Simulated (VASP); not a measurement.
# Mg: single point with PBE

Crystal: Mg.

```
Mg
1.0
     8.75274    0.00000    0.00000
    -4.37637    7.58010    0.00000
     0.00000    0.00000    9.64080
Mg
36
Direct
  0.97552 0.04319 0.06744
  0.11093 0.25946 0.29934
  0.99009 0.05702 0.57886
  0.07782 0.28179 0.81709
  0.95287 0.34480 0.05151
  0.11739 0.61528 0.31495
  0.03432 0.44705 0.58863
  0.14931 0.65128 0.83195
  0.95739 0.67632 0.03816
  0.04958 0.95615 0.29414
  0.95810 0.71993 0.56163
  0.07864 0.93949 0.81334
  0.27735 0.01599 0.05574
  0.38711 0.23604 0.31091
  0.31302 0.03602 0.54653
  0.40100 0.26567 0.78087
  0.32629 0.40027 0.01802
  0.46617 0.61097 0.29603
  0.30310 0.39862 0.55769
  0.41486 0.61502 0.81405
  0.34981 0.74635 0.07750
  0.43828 0.95621 0.32220
  0.33688 0.71444 0.55823
  0.44886 0.97445 0.80503
  0.63852 0.07222 0.06237
  0.76488 0.27799 0.28848
  0.69597 0.10405 0.55988
  0.75303 0.30000 0.81308
  0.60596 0.35595 0.03269
  0.77455 0.59879 0.29769
  0.66483 0.41940 0.53261
  0.71859 0.58758 0.80594
  0.64433 0.71444 0.05821
  0.75512 0.96602 0.33055
  0.65957 0.74014 0.56925
  0.77852 0.98507 0.81249
```

```
Program                : VASP 6.6.1
Task                   : single point
Functional             : PBE
Potentials or basis    : VASP PAW PBE potentials, release 64 (Mg)
Cutoff                 : 520 eV
k mesh                 : 2 × 2 × 1
Occupations            : fermi-dirac, width 0.11 eV
Spin                   : no spin polarisation
Dipole correction      : no
Further INCAR settings : LREAL = Auto; ALGO = Normal; EDIFF = 1e-07; NBANDS = 60
```

| Property | Result |
| --- | --- |
| Pressure | 18.4 GPa |
| Largest force | 3.393 eV/Å |
| Band gap on the k mesh | zero (bands 36 and 37 overlap by 0.44 eV) |

Forces in eV/Å, atoms in the order of the input:
```
Mg  -0.535  0.022 -1.097
Mg  -1.897  2.241  0.190
Mg   0.231  0.635 -0.716
Mg   0.508  0.138 -0.499
Mg   0.673  1.572  0.396
Mg  -0.246 -0.127 -0.233
Mg  -1.661 -1.453 -0.508
Mg  -1.456 -0.425 -0.350
Mg  -0.181  0.212  0.755
Mg   1.945 -2.520  1.175
Mg   1.202  0.605  0.046
Mg   0.048 -0.260 -0.137
Mg   0.178  0.445  0.106
Mg   1.281  1.275 -0.522
Mg  -0.353  0.035  0.654
Mg   0.088 -0.128 -0.080
Mg  -0.696 -0.681  1.849
Mg  -0.843 -0.645  0.734
Mg   1.332 -0.532 -0.468
Mg   1.066  0.639 -0.788
Mg  -0.417 -0.926 -0.171
Mg   0.030 -0.548 -0.374
Mg  -0.118  1.956 -0.214
Mg  -0.006 -0.340 -0.137
Mg   0.332 -1.257 -0.155
Mg  -0.109  0.704  0.880
Mg  -0.681 -0.063  0.327
Mg   0.705  0.272 -0.889
Mg  -0.033  0.511  1.178
Mg  -0.229  0.343 -0.527
Mg  -0.532 -1.487  0.570
Mg   0.263  0.963 -0.179
Mg   0.717  0.714 -0.315
Mg   0.217 -0.648 -0.749
Mg  -0.286  0.034 -0.133
Mg  -0.538 -1.276  0.380
```

Stress tensor (GPa, compression positive):
```
19.08 -0.64 -0.23
-0.64 17.53 -0.72
-0.23 -0.72 18.64
```

Levels at points of the mesh, in eV from the Fermi level:
```
           k point  band 34  band 35  band 36  band 37  band 38  band 39  band 40  band 41  band 42  band 43
(0.00, 0.00, 0.00)     0.19     0.27     0.34     0.37     0.45     0.54     0.57     0.63     0.66     0.68
(0.50, 0.00, 0.00)    -0.40    -0.28    -0.21    -0.09    -0.05     0.09     0.12     0.42     0.48     1.44
(0.00, 0.50, 0.00)    -0.40    -0.30    -0.25    -0.09    -0.08     0.02     0.15     0.41     0.48     1.32
(0.50, 0.50, 0.00)    -0.36    -0.30    -0.24    -0.09    -0.02     0.05     0.06     0.49     0.50     1.49
```

Wall time 9.8 min on 1 thread of AMD EPYC 7R43 64-Core Processor (Zen 3), with other jobs on the host, peak memory 0.64 GiB.

Caveat: the k points lie up to 0.65 Å⁻¹ apart; the atoms stand as in a frame of molecular dynamics; forces of over 1 eV/Å act on the atoms, so gaps and moduli don't describe the material at rest.
